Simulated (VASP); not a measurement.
# GaSb in VASP: relaxation of the atoms with PBE+D3(BJ)

Aim: the relaxation of the atoms of GaSb with PBE+D3(BJ).

All numbers are computed with VASP 6.6.1; they aren't measurements. Logs are shortened: lines on timing, memory, paths and dates and some standing lists are left out, and cuts for length are marked.

## 1. The cell of the first run

The cell holds a slab with vacuum, 4 atoms: a = 4.349 Å, b = 4.349 Å, c = 18.910 Å, α = 90.00°, β = 90.00°, γ = 120.00°.

## 2. Relaxation of the atoms, PBE+D3(BJ) (layers slid over each other)

INCAR reads:

```
PREC = Accurate
ENCUT = 450
EDIFF = 1E-7
ISMEAR = 0
SIGMA = 0.05
LREAL = False
LASPH = True
NELM = 120
ALGO = Normal
ISIF = 2
LWAVE = False
LCHARG = False
LDIPOL = True
IDIPOL = 3
DIPOL = 0.5 0.5 0.348
GGA = PE
IVDW = 12
IBRION = 2
NSW = 40
EDIFFG = -0.003
GGA_COMPAT = False
NELMIN = 4
NELMDL = -8
```

KPOINTS reads:

```
regular mesh
0
Gamma
  6 6 1
```

POSCAR reads:

```
GaSb
1.0
    4.3491655207      0.0000000000      0.0000000000
   -2.1745827604      3.7664878262      0.0000000000
    0.0000000000      0.0000000000     18.9102906451
Ga Sb
2 2
Selective dynamics
Direct
    0.3333333333      0.6666666667      0.2895923633  F F T
    1.5555555556      0.7777777778      0.4593184858  F F T
    0.6666666667      0.3333333333      0.2379656709  F F F
    1.2222222222      1.1111111111      0.4057989158  F F T
```

Potentials or basis: VASP PAW PBE potentials, release 64 (Ga_d, Sb).

The run is started by

```console
$ cat potpaw_PBE.64/Ga_d/POTCAR potpaw_PBE.64/Sb/POTCAR > POTCAR
$ mpirun -np 1 vasp_std > vasp.out
```

OUTCAR:

```text
PREC = Accurate
   ENCUT = 450
   EDIFF = 1E-7
   ISMEAR = 0
   LREAL = False
   LASPH = True
   NELM = 120
   ISIF = 2
   GGA = PE
   IVDW = 12
   IBRION = 2
   NSW = 40
   EDIFFG = -0.003
   NELMIN = 4
   NELMDL = -8
 IVDW          = 12

 ion  position               nearest neighbor table
   1  0.333  0.667  0.290-   3 2.69   3 2.69   3 2.69   4 3.12   4 3.12
   2  0.556  0.778  0.459-   4 2.71   4 2.71   4 2.71
   3  0.667  0.333  0.238-   1 2.69   1 2.69   1 2.69   4 3.59
   4  0.222  0.111  0.406-   2 2.71   2 2.71   2 2.71   1 3.12   1 3.12   3 3.59

  LATTYP: Found a hexagonal cell.
 ALAT       =     4.3491655207
 C/A-ratio  =     4.3480273526

  Lattice vectors:

 A1 = (   4.3491655207,   0.0000000000,   0.0000000000)
 A2 = (  -2.1745827604,   3.7664878262,   0.0000000000)
 A3 = (   0.0000000000,   0.0000000000,  18.9102906451)

Analysis of symmetry for initial positions (statically):
=====================================================================
 Subroutine PRICEL returns:
 Original cell was already a primitive cell.

 Routine SETGRP: Setting up the symmetry group for a
 hexagonal supercell.

 Subroutine GETGRP returns: Found  2 space group operations
 (whereof  2 operations were pure point group operations)
 out of a pool of 24 trial point group operations.

The static configuration has the point symmetry C_1h.

Analysis of symmetry for dynamics (positions and initial velocities):
=====================================================================
 Subroutine PRICEL returns:
 Original cell was already a primitive cell.

 Routine SETGRP: Setting up the symmetry group for a
 hexagonal supercell.

 Subroutine GETGRP returns: Found  2 space group operations
 (whereof  2 operations were pure point group operations)
 out of a pool of 24 trial point group operations.

The dynamic configuration has the point symmetry C_1h.

Analysis of constrained symmetry for selective dynamics:
=====================================================================
 Subroutine PRICEL returns:
 Original cell was already a primitive cell.

 Routine SETGRP: Setting up the symmetry group for a
 hexagonal supercell.

 Subroutine GETGRP returns: Found  2 space group operations
 (whereof  2 operations were pure point group operations)
 out of a pool of 24 trial point group operations.

The constrained configuration has the point symmetry C_1h.

 Subroutine INISYM returns: Found  2 space group operations
 (whereof  2 operations are pure point group operations),
 and found     1 'primitive' translations

----------------------------------------------------------------------------------------

                                     Primitive cell

  volume of cell :     309.7710

  direct lattice vectors                    reciprocal lattice vectors
     4.349165521  0.000000000  0.000000000     0.229929166  0.132749666  0.000000000
    -2.174582760  3.766487826  0.000000000     0.000000000  0.265499332  0.000000000
     0.000000000  0.000000000 18.910290645     0.000000000  0.000000000  0.052881260

  length of vectors
     4.349165521  4.349165521 18.910290645     0.265499332  0.265499332  0.052881260

  position of ions in fractional coordinates (direct lattice)
     0.333333333  0.666666667  0.289592363
     0.555555556  0.777777778  0.459318486
     0.666666667  0.333333333  0.237965671
     0.222222222  0.111111111  0.405798916

  ion indices of the primitive-cell ions
   primitive index   ion index
                 1           1
                 2           2
                 3           3
                 4           4

----------------------------------------------------------------------------------------

 KPOINTS: regular mesh

Automatic generation of k-mesh.
 Grid dimensions read from file:
 generate k-points for:    6    6    1

 Generating k-lattice:

  Cartesian coordinates                     Fractional coordinates (reciprocal lattice)
     0.038321528  0.022124944  0.000000000     0.166666667 -0.000000000  0.000000000
     0.000000000  0.044249889  0.000000000     0.000000000  0.166666667  0.000000000
     0.000000000  0.000000000  0.052881260     0.000000000  0.000000000  1.000000000

  Length of vectors
     0.044249889  0.044249889  0.052881260

  Shift w.r.t. Gamma in fractional coordinates (k-lattice)
     0.000000000  0.000000000  0.000000000

 Subroutine IBZKPT returns following result:
 ===========================================

 Found     13 irreducible k-points:

 Following reciprocal coordinates:
            Coordinates               Weight
  0.000000  0.000000  0.000000      1.000000
  0.166667 -0.000000  0.000000      2.000000
  0.000000  0.166667  0.000000      4.000000
  0.333333 -0.000000  0.000000      2.000000
  0.000000  0.333333  0.000000      4.000000
  0.500000 -0.000000  0.000000      1.000000
  0.000000  0.500000  0.000000      2.000000
  0.166667  0.166667  0.000000      4.000000
 -0.166667  0.333333  0.000000      2.000000
  0.333333  0.166667  0.000000      4.000000
 -0.166667  0.500000  0.000000      4.000000
  0.500000  0.333333  0.000000      4.000000
  0.333333  0.333333  0.000000      2.000000
   k-points           NKPTS =     13   k-points in BZ     NKDIM =     13   number of bands    NBANDS=     22
   number of dos      NEDOS =    301   number of ions     NIONS =      4
   total plane-waves  NPLWV = 126000
   dimension x,y,z NGX =    30 NGY =   30 NGZ =  140
   dimension x,y,z NGXF=    60 NGYF=   60 NGZF=  280
   ions per type =               2   2
   NGX,Y,Z   is equivalent  to a cutoff of  11.47, 11.47, 12.31 a.u.
   NGXF,Y,Z  is equivalent  to a cutoff of  22.93, 22.93, 24.62 a.u.
 SYSTEM =  unknown system
   PREC   = accura    normal or accurate (medium, high low for compatibility)
   ISTART =      0    job   : 0-new  1-cont  2-samecut
   ICHARG =      2    charge: 1-file 2-atom 10-const
   ISPIN  =      1    spin polarized calculation?
   LNONCOLLINEAR =      F non collinear calculations
   LSORBIT =      F    spin-orbit coupling
   LASPH  =      T    aspherical Exc in radial PAW
   ENCUT  =  450.0 eV  33.07 Ry    5.75 a.u.   7.52  7.52 32.71*2*pi/ulx,y,z
   NELM   =    120;   NELMIN=  4; NELMDL= -8     # of ELM steps
   EDIFF  = 0.1E-06   stopping-criterion for ELM
   LREAL  =      F    real-space projection
   EDIFFG = -.3E-02   stopping-criterion for IOM
   NSW    =     40    number of steps for IOM
   IBRION =      2    ionic relax: 0-MD 1-quasi-New 2-CG
   NFREE  =      1    steps in history (QN), initial steepest desc. (CG)
   ISIF   =      2    stress and relaxation
   ISYM   =      2    0-nonsym 1-usesym 2-fastsym
   POTIM  = 0.5000    time-step for ionic-motion
   TEBEG  =    0.0;   TEEND  =   0.0 temperature during run
   PSTRESS=    0.0 pullay stress
   NELECT =      36.0000    total number of electrons
   NUPDOWN=      -1.0000    fix difference up-down
   EMIN   =  10.00;   EMAX   =-10.00  energy-range for DOS
   EFERMI =   0.00;   METHOD = LEGACY
   ISMEAR =     0;   SIGMA  =   0.05  broadening in eV -4-tet -1-fermi 0-gaus
   EFERMI_NEDOS =   21; number of points for ismear=-14 and -15
   IALGO  =     38    algorithm
   IMIX   =      4    mixing-type and parameters
     AMIX     =   0.40;   BMIX     =  1.00
     AMIX_MAG =   1.60;   BMIX_MAG =  1.00
  volume/ion in A,a.u.               =      77.44       522.61
  Fermi-wavevector in a.u.,A,eV,Ry     =   0.798906  1.509713  8.683919  0.638250
  Thomas-Fermi vector in A             =   1.905907
   LORBIT       =      0    0 simple, 1 ext, 2 COOP (PROOUT), +10 PAW based schemes
   GGA     = PE    functional components
   LHFCALC =     F    Hartree Fock is set to
   AEXX    =    0.0000 exact exchange contribution
   IVDW    =    12    specifies the selected vdW correction
   LEPSILON=     F    determine dielectric tensor
   LRPA    =     F    only Hartree local field effects (RPA)
 conjugate gradient relaxation of ions
 non-spin polarized calculation
 Gauss-broadening in eV      SIGMA  =   0.05
  energy-cutoff  :      450.00
  volume of cell :      309.77
 maximum number of plane-waves:      6743
   NGX = 15   NGY = 15   NGZ = 65

 dipolmoment           0.000000      0.000000      0.007638 electrons x Angstroem

--------------------------------------- Ionic step        1  -------------------------------------------

 number of electron      36.0000011 magnetization

 Free energy of the ion-electron system (eV)
  ---------------------------------------------------
  ext. energy  EPLUGINS =         0.00000000
  ---------------------------------------------------
  free energy    TOTEN  =       -13.26175606 eV

  energy without entropy =      -13.25899012  energy(sigma->0) =      -13.26037309

------------------------ aborting loop because EDIFF is reached ----------------------------------------

 Edisp (eV)   -0.93987

 E8    (eV) :    -0.4616
[... 111 lines left out ...]
  FREE ENERGIE OF THE ION-ELECTRON SYSTEM (eV)
  ---------------------------------------------------
  free  energy   TOTEN  =       -14.2032588472 eV

  energy  without entropy=      -14.2004687343  energy(sigma->0) =      -14.20186379

[... ionic steps 4 to 10 ...]

--------------------------------------- Ionic step       11  -------------------------------------------

 number of electron      36.0000016 magnetization

------------------------ aborting loop because EDIFF is reached ----------------------------------------
[... 79 lines left out ...]
--------------------------------------- Ionic step       13  -------------------------------------------

 number of electron      36.0000022 magnetization

 dipolmoment           0.000000      0.000000     -0.051351 electrons x Angstroem

 Free energy of the ion-electron system (eV)
  ---------------------------------------------------
  ext. energy  EPLUGINS =         0.00000000
  ---------------------------------------------------
  free energy    TOTEN  =       -13.27105444 eV

  energy without entropy =      -13.26904802  energy(sigma->0) =      -13.27005123

 E-fermi :  -1.1306     XC(G=0):  -4.0694

 val. band max:       -1.1582470148   @ k =   0.3333   0.3333   0.0000
 cond. band min:      -1.1232670013   @ k =   0.0000   0.0000   0.0000
 fundamental gap:      0.0349800136
 Fermi energy:        -1.1306358282

 k-point     1 :       0.0000    0.0000    0.0000
  band No.  band energies     occupation
      1     -15.9196      2.00000
      2     -15.8899      2.00000
      3     -15.8880      2.00000
      4     -15.8495      2.00000
      5     -15.8345      2.00000
      6     -15.8345      2.00000
[... 314 lines left out ...]
     21       2.8310      0.00000
     22       3.4686      0.00000

------------------------ aborting loop because EDIFF is reached ----------------------------------------

 vacuum level on the upper side and lower side of the slab       (xc-potential included)        -0.378         0.191

 Edisp (eV)   -0.93362

 E8    (eV) :    -0.4583

  FORCE on cell =-STRESS in cart. coord.  units (eV):
  Direction    XX          YY          ZZ          XY          YZ          ZX
  --------------------------------------------------------------------------------------
  -------------------------------------------------------------------------------------
  Total      -1.15988    -1.34884    -0.06189     0.16365    -0.06298    -0.10908
  in kB      -5.99904    -6.97639    -0.32010     0.84641    -0.32573    -0.56417
  external pressure =       -4.43 kB  Pullay stress =        0.00 kB
[... 19 lines left out ...]
  FREE ENERGIE OF THE ION-ELECTRON SYSTEM (eV)
  ---------------------------------------------------
  free  energy   TOTEN  =       -14.2046705033 eV

  energy  without entropy=      -14.2026640785  energy(sigma->0) =      -14.20366729

 reached required accuracy - stopping structural energy minimisation

 vacuum level on the upper side and lower side of the slab         3.004         3.591
```

Wall time 9.7 min (1 thread of AMD EPYC 7R13 (Zen 3), shared host); peak memory 0.37 GiB.

What came out:

```
Free energy                : -14.2047 eV
Energy gained by relaxing  : 0.8 meV/atom
Ionic steps                : 13
Band gap on the k mesh     : zero (bands 18 and 19 overlap by 0.21 eV)
Dispersion energy per atom : -0.233 eV
```

The path:
| step | energy change (eV) | largest force on free atoms (eV/Å) | pressure (GPa) |
| --- | --- | --- | --- |
| 1 | 0.0000 | 0.1030 | -0.43 |
| 2 | -0.0006 | 0.0885 | -0.42 |
| 3 | -0.0016 | 0.0548 | -0.40 |
| 4 | -0.0016 | 0.0712 | -0.36 |
| 5 | -0.0020 | 0.0316 | -0.38 |
| 6 | -0.0021 | 0.0298 | -0.38 |
| 7 | -0.0025 | 0.0234 | -0.39 |
| 8 | -0.0028 | 0.0304 | -0.40 |
| 9 | -0.0028 | 0.0179 | -0.40 |
| 10 | -0.0028 | 0.0244 | -0.40 |
| 11 | -0.0029 | 0.0171 | -0.41 |
| 12 | -0.0030 | 0.0060 | -0.44 |
| 13 | -0.0030 | 0.0030 | -0.44 |

Final structure:
```
Ga Sb
1.0
     4.34917    0.00000    0.00000
    -2.17458    3.76649    0.00000
     0.00000    0.00000   18.91029
Ga Sb
2 2
Direct
  0.33333 0.66667 0.28956
  0.55556 0.77778 0.46035
  0.66667 0.33333 0.23797
  0.22222 0.11111 0.40957
```

Caveat: the cell differs from its parent crystal (layers slid over each other); spin-orbit coupling is left out, which moves the levels of the heavy elements.
